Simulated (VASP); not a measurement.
A run of VASP 6.6.1 is set up as follows.

File INCAR:

```
SYSTEM = AlN
  ALGO = Normal
  EDIFF = 1E-7
  EDIFFG = -0.002
  ENCUT = 600
  GGA = PE
  GGA_COMPAT = .False.
  IBRION = 2
  ISIF = 3
  ISMEAR = 0
  LASPH = .True.
  LCHARG = .False.
  LREAL = .False.
  LWAVE = .False.
  NELM = 120
  NELMIN = 4
  NSW = 100
  PREC = Accurate
  SIGMA = 0.02
```

KPOINTS

```
k-points
0
Gamma
  9 9 6
  0 0 0
```

Contents of POSCAR:

```
AlN
1.0
    3.1215067000      0.0000000000      0.0000000000
   -1.5607533500      2.7033041000      0.0000000000
    0.0000000000      0.0000000000      5.0397437100
Al N
2 2
Direct
    0.6666666700      0.3333333300      0.5004769300
    0.3333333300      0.6666666700      0.0004769300
    0.6666666700      0.3333333300      0.8795230700
    0.3333333300      0.6666666700      0.3795230700
```

Potentials or basis: VASP PAW PBE potentials, release 64 (Al, N).

Launch:

```bash
$ cat potpaw_PBE.64/Al/POTCAR potpaw_PBE.64/N/POTCAR > POTCAR
$ mpirun -np 1 vasp_std > vasp.out
```

Task: Estimate the relaxed volume.

Result: 10.62 Å³/atom.

Task: What does it give for the band gap on the k mesh?

Result: 4.06 eV.

Task: Predict the relaxed cell.

Result: a = 3.128 Å, b = 3.128 Å, c = 5.015 Å, α = 90.00°, β = 90.00°, γ = 120.00°.

Task: Predict the space group after relaxing (to 0.1 Å).

Result: P6_3mc (No. 186).

The path:
```
step  energy change (eV)  largest force (eV/Å)  pressure (GPa)  volume (Å³)
   1              0.0000                0.0761           -0.05        42.53
   2             -0.0014                0.0276           -0.01        42.50
   3             -0.0017                0.0083            0.03        42.49
   4             -0.0017                0.0068            0.03        42.49
   5             -0.0017                0.0091           -0.04        42.50
   6             -0.0017                0.0006            0.00        42.50
```

A k mesh can miss the band edges.

Cost: the PBE cell relaxation behind this (4 atoms in its input) took 64 s of wall time on one MPI rank of Intel Xeon 8481C. The host was shared with other jobs.
